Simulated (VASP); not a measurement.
# Hf2C (Fm-3m) in VASP: single point with PBE

Aim: the single point of Hf2C with PBE.

Program: VASP 6.6.1. These are calculated values, not measurements. Logs are shortened: lines on timing, memory, paths and dates and some standing lists are left out, and cuts for length are marked.

## Step 1: The cell of the first run

It takes space group Fm-3m (No. 225, cubic). The conventional cell has a = 5.461 Å, b = 5.461 Å, c = 5.461 Å, α = 90.00°, β = 90.00°, γ = 90.00°. Within 3.1 Å of Hf (site symmetry -43m) lie 4 C at 2.36 Å and 6 Hf at 2.73 Å. Within 3.1 Å of C (site symmetry m-3m) lie 8 Hf at 2.36 Å.

## Step 2: Single point, PBE

The input, INCAR:

```
SYSTEM = Hf2C
PREC     = Accurate       ! precision mode
ENCUT    = 600            ! plane-wave cutoff, eV
EDIFF    = 1E-6           ! SCF threshold, eV
ISMEAR   = 1              ! smearing method
SIGMA    = 0.2605         ! smearing width, eV
LREAL    = .FALSE.        ! projectors in reciprocal space
LASPH    = .TRUE.         ! aspherical terms in the spheres
NELM     = 120            ! most SCF steps
ALGO     = Normal         ! electronic algorithm
ISIF     = 2              ! what is computed and relaxed
LWAVE    = .FALSE.        ! write WAVECAR
LCHARG   = .TRUE.         ! write CHGCAR
GGA      = PE             ! functional
LELF     = .TRUE.         ! ELF
LVHAR    = .TRUE.       
NBANDS   = 19             ! bands
GGA_COMPAT= .FALSE.
```

The input, KPOINTS:

```
regular mesh
0
G
  11 11 11
  0 0 0
```

The input, POSCAR:

```
Hf2C
1.0
    0.0000000000      2.7303190000      2.7303190000
    2.7303190000      0.0000000000      2.7303190000
    2.7303190000      2.7303190000      0.0000000000
Hf C
2 1
Direct
    0.2500000000      0.2500000000      0.2500000000
    0.7500000000      0.7500000000      0.7500000000
    0.0000000000      0.0000000000      0.0000000000
```

Potentials or basis: VASP PAW PBE potentials, release 64 (Hf_pv, C).

The run is started by

```console
cat potpaw_PBE.64/Hf_pv/POTCAR potpaw_PBE.64/C/POTCAR > POTCAR
mpirun -np 1 vasp_std > vasp.out
```

OUTCAR:

```text
SYSTEM = Hf2C
   PREC = Accurate
   ENCUT = 600
   EDIFF = 1E-6
   ISMEAR = 1
   LREAL = .FALSE.
   LASPH = .TRUE.
   NELM = 120
   ISIF = 2
   GGA = PE

 ion  position               nearest neighbor table
   1  0.250  0.250  0.250-   3 2.36   3 2.36   3 2.36   3 2.36   2 2.73   2 2.73   2 2.73   2 2.73
                             2 2.73   2 2.73
   2  0.750  0.750  0.750-   3 2.36   3 2.36   3 2.36   3 2.36   1 2.73   1 2.73   1 2.73   1 2.73
                             1 2.73   1 2.73
   3  0.000  0.000  0.000-   1 2.36   2 2.36   2 2.36   2 2.36   2 2.36   1 2.36   1 2.36   1 2.36

  LATTYP: Found a face centered cubic cell.
 ALAT       =     5.4606380000

  Lattice vectors:

 A1 = (   0.0000000000,   2.7303190000,   2.7303190000)
 A2 = (   2.7303190000,   0.0000000000,   2.7303190000)
 A3 = (   2.7303190000,   2.7303190000,   0.0000000000)

Analysis of symmetry for initial positions (statically):
=====================================================================
 Subroutine PRICEL returns:
 Original cell was already a primitive cell.

 Routine SETGRP: Setting up the symmetry group for a
 face centered cubic supercell.

 Subroutine GETGRP returns: Found 48 space group operations
 (whereof 48 operations were pure point group operations)
 out of a pool of 48 trial point group operations.

The static configuration has the point symmetry O_h .

Analysis of symmetry for dynamics (positions and initial velocities):
=====================================================================
 Subroutine PRICEL returns:
 Original cell was already a primitive cell.

 Routine SETGRP: Setting up the symmetry group for a
 face centered cubic supercell.

 Subroutine GETGRP returns: Found 48 space group operations
 (whereof 48 operations were pure point group operations)
 out of a pool of 48 trial point group operations.

The dynamic configuration has the point symmetry O_h .

 Subroutine INISYM returns: Found 48 space group operations
 (whereof 48 operations are pure point group operations),
 and found     1 'primitive' translations

----------------------------------------------------------------------------------------

                                     Primitive cell

  volume of cell :      40.7071

  direct lattice vectors                    reciprocal lattice vectors
     0.000000000  2.730319000  2.730319000    -0.183128785  0.183128785  0.183128785
     2.730319000  0.000000000  2.730319000     0.183128785 -0.183128785  0.183128785
     2.730319000  2.730319000  0.000000000     0.183128785  0.183128785 -0.183128785

  length of vectors
     3.861254159  3.861254159  3.861254159     0.317188359  0.317188359  0.317188359

  position of ions in fractional coordinates (direct lattice)
     0.250000000  0.250000000  0.250000000
     0.750000000  0.750000000  0.750000000
     0.000000000  0.000000000  0.000000000

  ion indices of the primitive-cell ions
   primitive index   ion index
                 1           1
                 2           2
                 3           3

----------------------------------------------------------------------------------------

 KPOINTS: regular mesh

Automatic generation of k-mesh.
 Grid dimensions read from file:
 generate k-points for:   11   11   11

 Generating k-lattice:

  Cartesian coordinates                     Fractional coordinates (reciprocal lattice)
    -0.016648071  0.016648071  0.016648071     0.090909091  0.000000000  0.000000000
     0.016648071 -0.016648071  0.016648071     0.000000000  0.090909091  0.000000000
     0.016648071  0.016648071 -0.016648071     0.000000000  0.000000000  0.090909091

  Length of vectors
     0.028835305  0.028835305  0.028835305

  Shift w.r.t. Gamma in fractional coordinates (k-lattice)
     0.000000000  0.000000000  0.000000000

 Subroutine IBZKPT returns following result:
 ===========================================

 Found     56 irreducible k-points:

 Following reciprocal coordinates:
            Coordinates               Weight
  0.000000  0.000000  0.000000      1.000000
  0.090909  0.000000  0.000000      8.000000
  0.181818  0.000000  0.000000      8.000000
  0.272727  0.000000  0.000000      8.000000
  0.363636  0.000000  0.000000      8.000000
  0.454545  0.000000  0.000000      8.000000
[... 16 lines left out ...]
 -0.272727  0.181818  0.000000     24.000000
 -0.181818  0.181818  0.000000     12.000000
 [... further k-points ...]
   k-points           NKPTS =     56   k-points in BZ     NKDIM =     56   number of bands    NBANDS=     19
   number of dos      NEDOS =    301   number of ions     NIONS =      3
   total plane-waves  NPLWV =  32768
   dimension x,y,z NGX =    32 NGY =   32 NGZ =   32
   dimension x,y,z NGXF=    64 NGYF=   64 NGZF=   64
   ions per type =               2   1
   NGX,Y,Z   is equivalent  to a cutoff of  13.78, 13.78, 13.78 a.u.
   NGXF,Y,Z  is equivalent  to a cutoff of  27.56, 27.56, 27.56 a.u.
 SYSTEM =  Hf2C
   PREC   = accura    normal or accurate (medium, high low for compatibility)
   ISTART =      0    job   : 0-new  1-cont  2-samecut
   ICHARG =      2    charge: 1-file 2-atom 10-const
   ISPIN  =      1    spin polarized calculation?
   LNONCOLLINEAR =      F non collinear calculations
   LSORBIT =      F    spin-orbit coupling
   LASPH  =      T    aspherical Exc in radial PAW
   ENCUT  =  600.0 eV  44.10 Ry    6.64 a.u.   7.71  7.71  7.71*2*pi/ulx,y,z
   NELM   =    120;   NELMIN=  2; NELMDL= -5     # of ELM steps
   EDIFF  = 0.1E-05   stopping-criterion for ELM
   LREAL  =      F    real-space projection
   EDIFFG = 0.1E-04   stopping-criterion for IOM
   NSW    =      0    number of steps for IOM
   IBRION =     -1    ionic relax: 0-MD 1-quasi-New 2-CG
   NFREE  =      0    steps in history (QN), initial steepest desc. (CG)
   ISIF   =      2    stress and relaxation
   ISYM   =      2    0-nonsym 1-usesym 2-fastsym
   POTIM  = 0.5000    time-step for ionic-motion
   TEBEG  =    0.0;   TEEND  =   0.0 temperature during run
   PSTRESS=    0.0 pullay stress
   NELECT =      24.0000    total number of electrons
   NUPDOWN=      -1.0000    fix difference up-down
   EMIN   =  10.00;   EMAX   =-10.00  energy-range for DOS
   EFERMI =   0.00;   METHOD = LEGACY
   ISMEAR =     1;   SIGMA  =   0.26  broadening in eV -4-tet -1-fermi 0-gaus
   EFERMI_NEDOS =   21; number of points for ismear=-14 and -15
   IALGO  =     38    algorithm
   IMIX   =      4    mixing-type and parameters
     AMIX     =   0.40;   BMIX     =  1.00
     AMIX_MAG =   1.60;   BMIX_MAG =  1.00
  volume/ion in A,a.u.               =      13.57        91.57
  Fermi-wavevector in a.u.,A,eV,Ry     =   1.372741  2.594104 25.639052  1.884417
  Thomas-Fermi vector in A             =   2.498321
   LORBIT       =      0    0 simple, 1 ext, 2 COOP (PROOUT), +10 PAW based schemes
   GGA     = PE    functional components
   LHFCALC =     F    Hartree Fock is set to
   AEXX    =    0.0000 exact exchange contribution
   IVDW    =     0    specifies the selected vdW correction
   LEPSILON=     F    determine dielectric tensor
   LRPA    =     F    only Hartree local field effects (RPA)
 non-spin polarized calculation
 Methfessel and Paxton  Order N= 1 SIGMA  =   0.26
  energy-cutoff  :      600.00
  volume of cell :       40.71
 maximum number of plane-waves:      1375
   NGX = 15   NGY = 15   NGZ = 15

 number of electron      23.9999999 magnetization

 Free energy of the ion-electron system (eV)
  ---------------------------------------------------
  ext. energy  EPLUGINS =         0.00000000
  ---------------------------------------------------
  free energy    TOTEN  =       -28.30814695 eV

  energy without entropy =      -28.30671704  energy(sigma->0) =      -28.30767031

 E-fermi :   7.2206     XC(G=0): -12.5324

 val. band max:        7.2155161578   @ k =  -0.3636   0.3636   0.0909
 cond. band min:       7.2893425207   @ k =   0.4545   0.0000   0.0000
 fundamental gap:      0.0738263629
 Fermi energy:         7.2206419271

 k-point     1 :       0.0000    0.0000    0.0000
  band No.  band energies     occupation
      1     -23.6093      2.00000
      2     -23.6093      2.00000
      3     -23.6093      2.00000
      4     -22.4239      2.00000
      5     -22.4239      2.00000
      6     -22.4239      2.00000
[... 11 lines left out ...]
     18      14.4732      0.00000
     19      14.4732      0.00000

 k-point     2 :       0.0909    0.0000    0.0000
  band No.  band energies     occupation
      1     -23.5974      2.00000
      2     -23.5897      2.00000
      3     -23.5897      2.00000
      4     -22.4655      2.00000
      5     -22.4530      2.00000
      6     -22.4530      2.00000
[... 11 lines left out ...]
     18      14.5928      0.00000
     19      15.1779      0.00000

 k-point     3 :       0.1818    0.0000    0.0000
  band No.  band energies     occupation
      1     -23.5605      2.00000
      2     -23.5317      2.00000
      3     -23.5317      2.00000
      4     -22.5806      2.00000
      5     -22.5366      2.00000
      6     -22.5366      2.00000
[... 11 lines left out ...]
     18      14.7378      0.00000
     19      14.9059      0.00000

 k-point     4 :       0.2727    0.0000    0.0000
  band No.  band energies     occupation
      1     -23.4963      2.00000
      2     -23.4374      2.00000
      3     -23.4374      2.00000
      4     -22.7453      2.00000
      5     -22.6643      2.00000
      6     -22.6643      2.00000
[... 407 lines left out ...]
     18      12.1290     -0.00000
     19      13.7975      0.00000

 k-point    23 :      -0.2727    0.1818    0.0000
  band No.  band energies     occupation
      1     -23.8184      2.00000
      2     -23.1680      2.00000
      3     -23.1307      2.00000
      4     -23.0796      2.00000
      5     -23.0631      2.00000
      6     -22.3159      2.00000
[... 11 lines left out ...]
     18      12.0778     -0.00000
     19      13.4103      0.00000

 k-point    24 :      -0.1818    0.1818    0.0000
  band No.  band energies     occupation
      1     -23.7706      2.00000
      2     -23.2943      2.00000
      3     -23.2392      2.00000
      4     -22.9587      2.00000
      5     -22.8802      2.00000
      6     -22.3244      2.00000
[... 11 lines left out ...]
     18      12.9646      0.00000
     19      13.1752      0.00000

 [... further k-points ...]

------------------------ aborting loop because EDIFF is reached ----------------------------------------

  FORCE on cell =-STRESS in cart. coord.  units (eV):
  Direction    XX          YY          ZZ          XY          YZ          ZX
  --------------------------------------------------------------------------------------
  -------------------------------------------------------------------------------------
  Total        6.9352159      6.9352159      6.9352159     -0.0000000     -0.0000000      0.0000000
  in kB      272.9608738    272.9608738    272.9608738     -0.0000000     -0.0000000      0.0000000
  external PRESSURE =     272.9608738 kB  Pullay stress =       0.0000000 kB

 VOLUME and BASIS-vectors are now :
 -----------------------------------------------------------------------------
  energy-cutoff  :      600.00
  volume of cell :       40.71
      direct lattice vectors                 reciprocal lattice vectors
     0.000000000  2.730319000  2.730319000    -0.183128785  0.183128785  0.183128785
     2.730319000  0.000000000  2.730319000     0.183128785 -0.183128785  0.183128785
     2.730319000  2.730319000  0.000000000     0.183128785  0.183128785 -0.183128785

 POSITION                                       TOTAL-FORCE (eV/Angst)
 -----------------------------------------------------------------------------------
      1.36516      1.36516      1.36516        -0.000000     -0.000000     -0.000000
      4.09548      4.09548      4.09548         0.000000      0.000000      0.000000
      0.00000      0.00000      0.00000         0.000000      0.000000      0.000000
 -----------------------------------------------------------------------------------
    total drift:                               -0.000000     -0.000000      0.000000

  FREE ENERGIE OF THE ION-ELECTRON SYSTEM (eV)
  ---------------------------------------------------
  free  energy   TOTEN  =       -28.3081469468 eV

  energy  without entropy=      -28.3067170374  energy(sigma->0) =      -28.30767031
```

Wall time 32 s (1 thread of Intel Xeon 8481C, shared host); peak memory 0.2 GiB.

What came out:

```
Free energy            : -28.3081 eV
Pressure               : 27.3 GPa
Band gap on the k mesh : zero (bands 12 and 13 overlap by 1.56 eV)
```

Caveat: the cell stands under pressure; spin-orbit coupling is left out, which moves the levels of the heavy elements.

The gap in the log of VASP goes by the Fermi energy; the results here count the filled bands.